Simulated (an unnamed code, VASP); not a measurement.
**Pd: VASP beside the unnamed code**

File INCAR:

```
PREC = Accurate
ENCUT = 520
EDIFF = 1E-7
ISMEAR = -1
SIGMA = 0.05
LREAL = F
LASPH = T
NELM = 150
ALGO = Normal
ISIF = 2
LWAVE = F
LCHARG = F
ISPIN = 2
MAGMOM = 0.5 -0.5
LORBIT = 11
LMAXMIX = 4
GGA = CA
NBANDS = 21
```

The input KPOINTS:

```
Automatic mesh
0
Gamma
  22 22 12
```

Contents of POSCAR:

```
Pd
1.0
    2.6902722927      0.0000000000      0.0000000000
   -1.3451361463      2.3298441485      0.0000000000
    0.0000000000      0.0000000000      4.5343321852
Pd
2
Direct
    0.3333333333      0.6666666667      0.2500000000
    0.6666666667      0.3333333333      0.7500000000
```

Input for the unnamed code:

```yaml
crystal:
  lattice:
    - [2.6902722927, 0.0, 0.0]
    - [-1.3451361463, 2.3298441485, 0.0]
    - [0.0, 0.0, 4.5343321852]
  atoms:
    - { symbol: Pd, position: [0.3333333333, 0.6666666667, 0.25], spin: 0.5 }
    - { symbol: Pd, position: [0.6666666667, 0.3333333333, 0.75], spin: -0.5 }
hamiltonian:
  xc: lda
  pseudopotentials:
    kind: paw
    paw:
      Pd: "pseudopotentials/Pd.paw"
basis:
  ecutwfc: 420
  fft_grid_basis: typed
kpoints:
  mp_grid: { grid: [22, 22, 12], shift: [0, 0, 0] }
magnetization:
  spin_polarized: true
scf:
  occupations: { method: fermi_dirac, width: 0.05 }
```

Alike in both runs: task single point; functional LDA; k mesh 22 × 22 × 12; occupations fermi-dirac, width 0.05 eV; collinear spin.

|  | VASP | unnamed code |
| --- | --- | --- |
| version | VASP 6.6.1 | unnamed code |
| potentials or method | VASP PAW LDA potentials, release 64 (Pd), cutoff 520 eV | plane waves (420 eV) with PAW, scalar-relativistic |
| valence electrons in the cell | 20 | 36 |

|  | VASP | unnamed code | unnamed code less VASP |
| --- | --- | --- | --- |
| net moment per atom (μB) | 0.00 | 0.00 | 0.000 |

LDA's correlation is that of Perdew and Zunger in VASP and of Perdew and Wang (1992) in the unnamed code. VASP's potentials hold 20 valence electrons a cell and the unnamed code's 36, so a difference there can come from the potentials and not from the codes. The unnamed code's warnings: seeded moment not kept.
